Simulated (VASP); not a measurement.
# Nb in VASP: single point with PBEsol

Aim: the single point of Nb with PBEsol.

Program: VASP 6.6.1. These are calculated values, not measurements. Logs are shortened: lines on timing, memory, paths and dates and some standing lists are left out, and cuts for length are marked.

## Step 1: The cell of the first run

The cell holds a slab with vacuum, 5 atoms: a = 4.628 Å, b = 4.628 Å, c = 19.779 Å, α = 90.00°, β = 90.00°, γ = 120.00°.

## Step 2: Single point, PBEsol

The input, INCAR:

```
PREC = Accurate
ENCUT = 520
EDIFF = 1E-7
ISMEAR = -1
SIGMA = 0.05
LREAL = F
LASPH = T
NELM = 60
ALGO = Normal
ISIF = 2
LWAVE = F
LCHARG = T
LDIPOL = T
IDIPOL = 3
DIPOL = 0.5 0.5 0.500
GGA = PS
LELF = T
LVHAR = T
LVACPOTAV = T
NBANDS = 40
```

The input, KPOINTS:

```
Automatic mesh
0
Gamma
  10 10 1
```

The input, POSCAR:

```
Nb
1.0
    4.6281866187      0.0000000000      0.0000000000
   -2.3140933094      4.0081271852      0.0000000000
    0.0000000000      0.0000000000     19.7789000000
Nb
5
Direct
    0.8333333333      0.1666666667      0.4166031752
    0.1666666667      0.8333333333      0.4569632819
    0.5000000000      0.5000000000      0.5000003020
    0.8333333333      0.1666666667      0.5430365037
    0.1666666667      0.8333333333      0.5833967372
```

Potentials or basis: VASP PAW PBE potentials, release 64 (Nb_sv).

The run is started by

```sh
cat potpaw_PBE.64/Nb_sv/POTCAR > POTCAR
mpirun -np 1 vasp_std > vasp.out
```

OUTCAR:

```text
PREC = Accurate
   ENCUT = 520
   EDIFF = 1E-7
   ISMEAR = -1
   LREAL = F
   LASPH = T
   NELM = 60
   ISIF = 2
   GGA = PS

 ion  position               nearest neighbor table
   1  0.833  0.167  0.417-   4 2.50   2 2.79   2 2.79   2 2.79
   2  0.167  0.833  0.457-   5 2.50   1 2.79   1 2.79   1 2.79   3 2.80   3 2.80   3 2.80
   3  0.500  0.500  0.500-   4 2.80   4 2.80   4 2.80   2 2.80   2 2.80   2 2.80
   4  0.833  0.167  0.543-   1 2.50   5 2.79   5 2.79   5 2.79   3 2.80   3 2.80   3 2.80
   5  0.167  0.833  0.583-   2 2.50   4 2.79   4 2.79   4 2.79

  LATTYP: Found a hexagonal cell.
 ALAT       =     4.6281866187
 C/A-ratio  =     4.2735744320

  Lattice vectors:

 A1 = (   4.6281866187,   0.0000000000,   0.0000000000)
 A2 = (  -2.3140933094,   4.0081271852,   0.0000000000)
 A3 = (   0.0000000000,   0.0000000000,  19.7789000000)

Analysis of symmetry for initial positions (statically):
=====================================================================
 Subroutine PRICEL returns:
 Original cell was already a primitive cell.

 Routine SETGRP: Setting up the symmetry group for a
 hexagonal supercell.

 Subroutine GETGRP returns: Found 12 space group operations
 (whereof  4 operations were pure point group operations)
 out of a pool of 24 trial point group operations.

The static configuration has the point symmetry C_2h.
 The point group associated with its full space group is D_3d.

Analysis of symmetry for dynamics (positions and initial velocities):
=====================================================================
 Subroutine PRICEL returns:
 Original cell was already a primitive cell.

 Routine SETGRP: Setting up the symmetry group for a
 hexagonal supercell.

 Subroutine GETGRP returns: Found 12 space group operations
 (whereof  4 operations were pure point group operations)
 out of a pool of 24 trial point group operations.

The dynamic configuration has the point symmetry C_2h.
 The point group associated with its full space group is D_3d.

 Subroutine INISYM returns: Found 12 space group operations
 (whereof  4 operations are pure point group operations),
 and found     1 'primitive' translations

----------------------------------------------------------------------------------------

                                     Primitive cell

  volume of cell :     366.9057

  direct lattice vectors                    reciprocal lattice vectors
     4.628186619  0.000000000  0.000000000     0.216067346  0.124746540  0.000000000
    -2.314093309  4.008127185  0.000000000     0.000000000  0.249493081  0.000000000
     0.000000000  0.000000000 19.778900000     0.000000000  0.000000000  0.050558929

  length of vectors
     4.628186619  4.628186619 19.778900000     0.249493081  0.249493081  0.050558929

  position of ions in fractional coordinates (direct lattice)
     0.833333333  0.166666667  0.416603175
     0.166666667  0.833333333  0.456963282
     0.500000000  0.500000000  0.500000302
     0.833333333  0.166666667  0.543036504
     0.166666667  0.833333333  0.583396737

  ion indices of the primitive-cell ions
   primitive index   ion index
                 1           1
                 2           2
                 3           3
                 4           4
                 5           5

----------------------------------------------------------------------------------------

 KPOINTS: Automatic mesh

Automatic generation of k-mesh.
 Grid dimensions read from file:
 generate k-points for:   10   10    1

 Generating k-lattice:

  Cartesian coordinates                     Fractional coordinates (reciprocal lattice)
     0.021606735  0.012474654  0.000000000     0.100000000  0.000000000  0.000000000
     0.000000000  0.024949308  0.000000000     0.000000000  0.100000000  0.000000000
     0.000000000  0.000000000  0.050558929     0.000000000  0.000000000  1.000000000

  Length of vectors
     0.024949308  0.024949308  0.050558929

  Shift w.r.t. Gamma in fractional coordinates (k-lattice)
     0.000000000  0.000000000  0.000000000

 Subroutine IBZKPT returns following result:
 ===========================================

 Found     14 irreducible k-points:

 Following reciprocal coordinates:
            Coordinates               Weight
  0.000000  0.000000  0.000000      1.000000
  0.100000  0.000000  0.000000      6.000000
  0.200000  0.000000  0.000000      6.000000
  0.300000 -0.000000  0.000000      6.000000
  0.400000  0.000000  0.000000      6.000000
  0.500000  0.000000  0.000000      3.000000
  0.100000  0.100000  0.000000      6.000000
  0.200000  0.100000  0.000000     12.000000
  0.300000  0.100000  0.000000     12.000000
  0.400000  0.100000  0.000000     12.000000
  0.200000  0.200000  0.000000      6.000000
  0.300000  0.200000  0.000000     12.000000
  0.400000  0.200000  0.000000      6.000000
  0.300000  0.300000  0.000000      6.000000
   k-points           NKPTS =     14   k-points in BZ     NKDIM =     14   number of bands    NBANDS=     40
   number of dos      NEDOS =    301   number of ions     NIONS =      5
   total plane-waves  NPLWV = 194400
   dimension x,y,z NGX =    36 NGY =   36 NGZ =  150
   dimension x,y,z NGXF=    72 NGYF=   72 NGZF=  300
   ions per type =               5
   NGX,Y,Z   is equivalent  to a cutoff of  12.93, 12.93, 12.61 a.u.
   NGXF,Y,Z  is equivalent  to a cutoff of  25.86, 25.86, 25.22 a.u.
 SYSTEM =  unknown system
   PREC   = accura    normal or accurate (medium, high low for compatibility)
   ISTART =      0    job   : 0-new  1-cont  2-samecut
   ICHARG =      2    charge: 1-file 2-atom 10-const
   ISPIN  =      1    spin polarized calculation?
   LNONCOLLINEAR =      F non collinear calculations
   LSORBIT =      F    spin-orbit coupling
   LASPH  =      T    aspherical Exc in radial PAW
   ENCUT  =  520.0 eV  38.22 Ry    6.18 a.u.   8.61  8.61 36.78*2*pi/ulx,y,z
   NELM   =     60;   NELMIN=  2; NELMDL= -5     # of ELM steps
   EDIFF  = 0.1E-06   stopping-criterion for ELM
   LREAL  =      F    real-space projection
   EDIFFG = 0.1E-05   stopping-criterion for IOM
   NSW    =      0    number of steps for IOM
   IBRION =     -1    ionic relax: 0-MD 1-quasi-New 2-CG
   NFREE  =      0    steps in history (QN), initial steepest desc. (CG)
   ISIF   =      2    stress and relaxation
   ISYM   =      2    0-nonsym 1-usesym 2-fastsym
   POTIM  = 0.5000    time-step for ionic-motion
   TEBEG  =    0.0;   TEEND  =   0.0 temperature during run
   PSTRESS=    0.0 pullay stress
   NELECT =      65.0000    total number of electrons
   NUPDOWN=      -1.0000    fix difference up-down
   EMIN   =  10.00;   EMAX   =-10.00  energy-range for DOS
   EFERMI =   0.00;   METHOD = LEGACY
   ISMEAR =    -1;   SIGMA  =   0.05  broadening in eV -4-tet -1-fermi 0-gaus
   EFERMI_NEDOS =   21; number of points for ismear=-14 and -15
   IALGO  =     38    algorithm
   IMIX   =      4    mixing-type and parameters
     AMIX     =   0.40;   BMIX     =  1.00
     AMIX_MAG =   1.60;   BMIX_MAG =  1.00
  volume/ion in A,a.u.               =      73.38       495.20
  Fermi-wavevector in a.u.,A,eV,Ry     =   0.919449  1.737507 11.502189  0.845387
  Thomas-Fermi vector in A             =   2.044644
   LORBIT       =      0    0 simple, 1 ext, 2 COOP (PROOUT), +10 PAW based schemes
   GGA     = PS    functional components
   LHFCALC =     F    Hartree Fock is set to
   AEXX    =    0.0000 exact exchange contribution
   IVDW    =     0    specifies the selected vdW correction
   LEPSILON=     F    determine dielectric tensor
   LRPA    =     F    only Hartree local field effects (RPA)
 non-spin polarized calculation
  energy-cutoff  :      520.00
  volume of cell :      366.91
 maximum number of plane-waves:      9931
 NGX is ok and might be reduce to    36

 dipolmoment           0.000000      0.000000     -0.000000 electrons x Angstroem

 number of electron      65.0000012 magnetization

 dipolmoment           0.000000      0.000000      0.000000 electrons x Angstroem

 Free energy of the ion-electron system (eV)
  ---------------------------------------------------
  ext. energy  EPLUGINS =         0.00000000
  ---------------------------------------------------
  free energy    TOTEN  =       -48.64693125 eV

  energy without entropy =      -48.60688398  energy(sigma->0) =      -48.62690761

 E-fermi :  -0.0098     XC(G=0):  -4.1238

 val. band max:       -0.0254461025   @ k =   0.2000   0.2000   0.0000
 cond. band min:       0.0324409371   @ k =   0.3000   0.1000   0.0000
 fundamental gap:      0.0578870395
 Fermi energy:        -0.0098082582

 k-point     1 :       0.0000    0.0000    0.0000
  band No.  band energies     occupation
      1     -54.5625      2.00000
      2     -54.4327      2.00000
      3     -54.3810      2.00000
      4     -53.8967      2.00000
      5     -53.8427      2.00000
      6     -31.1034      2.00000
[... 32 lines left out ...]
     39       2.4606      0.00000
     40       2.4608      0.00000

 k-point     2 :       0.1000    0.0000    0.0000
  band No.  band energies     occupation
      1     -54.5562      2.00000
      2     -54.4328      2.00000
      3     -54.3827      2.00000
      4     -53.8978      2.00000
      5     -53.8467      2.00000
      6     -31.1181      2.00000
[... 32 lines left out ...]
     39       2.3900      0.00000
     40       2.4081      0.00000

 k-point     3 :       0.2000    0.0000    0.0000
  band No.  band energies     occupation
      1     -54.5386      2.00000
      2     -54.4334      2.00000
      3     -54.3873      2.00000
      4     -53.9005      2.00000
      5     -53.8576      2.00000
      6     -31.1617      2.00000
[... 32 lines left out ...]
     39       2.1176      0.00000
     40       2.2651      0.00000

 k-point     4 :       0.3000   -0.0000    0.0000
  band No.  band energies     occupation
      1     -54.5134      2.00000
      2     -54.4358      2.00000
      3     -54.3943      2.00000
      4     -53.9032      2.00000
      5     -53.8723      2.00000
      6     -31.2108      2.00000
[... 32 lines left out ...]
     39       2.1357      0.00000
     40       2.2452      0.00000
[... 342 lines left out ...]
     39       1.8225      0.00000
     40       2.1400      0.00000

 k-point    13 :       0.4000    0.2000    0.0000
  band No.  band energies     occupation
      1     -54.4625      2.00000
      2     -54.4500      2.00000
      3     -54.4079      2.00000
      4     -53.9028      2.00000
      5     -53.8981      2.00000
      6     -31.2419      2.00000
[... 32 lines left out ...]
     39       1.7353      0.00000
     40       2.2366      0.00000

 k-point    14 :       0.3000    0.3000    0.0000
  band No.  band energies     occupation
      1     -54.4604      2.00000
      2     -54.4485      2.00000
      3     -54.4096      2.00000
      4     -53.9037      2.00000
      5     -53.8993      2.00000
      6     -31.2335      2.00000
[... 32 lines left out ...]
     39       1.9584      0.00000
     40       1.9623      0.00000

------------------------ aborting loop because EDIFF is reached ----------------------------------------

  FORCE on cell =-STRESS in cart. coord.  units (eV):
  Direction    XX          YY          ZZ          XY          YZ          ZX
  --------------------------------------------------------------------------------------
  -------------------------------------------------------------------------------------
  Total       -3.8418750     -3.8418750     -0.1086207      0.0000000     -0.0000000      0.0000000
  in kB      -16.7764212    -16.7764212     -0.4743170      0.0000000     -0.0000000      0.0000000
  external PRESSURE =     -11.3423865 kB  Pullay stress =       0.0000000 kB

 VOLUME and BASIS-vectors are now :
 -----------------------------------------------------------------------------
  energy-cutoff  :      520.00
  volume of cell :      366.91
      direct lattice vectors                 reciprocal lattice vectors
     4.628186619  0.000000000  0.000000000     0.216067346  0.124746540  0.000000000
    -2.314093309  4.008127185  0.000000000     0.000000000  0.249493081  0.000000000
     0.000000000  0.000000000 19.778900000     0.000000000  0.000000000  0.050558929

 POSITION                                       TOTAL-FORCE (eV/Angst)
 -----------------------------------------------------------------------------------
      3.47114      0.66802      8.23995         0.000000     -0.000000      0.003805
     -1.15705      3.34011      9.03823         0.000000     -0.000000      0.012463
      1.15705      2.00406      9.88946        -0.000000     -0.000000      0.000000
      3.47114      0.66802     10.74066        -0.000000      0.000000     -0.012463
     -1.15705      3.34011     11.53895        -0.000000      0.000000     -0.003805
 -----------------------------------------------------------------------------------
    total drift:                               -0.000002      0.000001     -0.002377

  FREE ENERGIE OF THE ION-ELECTRON SYSTEM (eV)
  ---------------------------------------------------
  free  energy   TOTEN  =       -48.6469312459 eV

  energy  without entropy=      -48.6068839832  energy(sigma->0) =      -48.62690761

 vacuum level on the upper side and lower side of the slab         3.759         3.759
```

It took 17 min on 1 thread of Intel Xeon Platinum 8259CL at 2.50GHz (Skylake/Cascade Lake), shared host; peak memory 0.5 GiB.

What came out:

```
Free energy            : -48.6469 eV
Largest force          : 0.012 eV/Å
Band gap on the k mesh : zero (an odd number of electrons rules out a gap without spin polarisation)
```

Forces in eV/Å, atoms in the order of the input:
```
Nb   0.000  0.000  0.004
Nb   0.000  0.000  0.012
Nb   0.000  0.000  0.000
Nb   0.000  0.000 -0.012
Nb   0.000  0.000 -0.004
```

Levels at points of the mesh, in eV from the Fermi level:
| k point | band 30 | band 31 | band 32 | band 33 | band 34 | band 35 | band 36 | band 37 |
| --- | --- | --- | --- | --- | --- | --- | --- | --- |
| (0.00, 0.00, 0.00) | -0.94 | -0.58 | -0.55 | -0.55 | 0.10 | 0.10 | 0.88 | 2.09 |
| (0.50, 0.00, 0.00) | -0.97 | -0.97 | -0.83 | -0.59 | 0.49 | 0.56 | 1.22 | 1.58 |

Caveat: the PAW data sets were made with another functional, which shifts forces and pressure a little.

The gap in the log of VASP goes by the Fermi energy; the results here count the filled bands.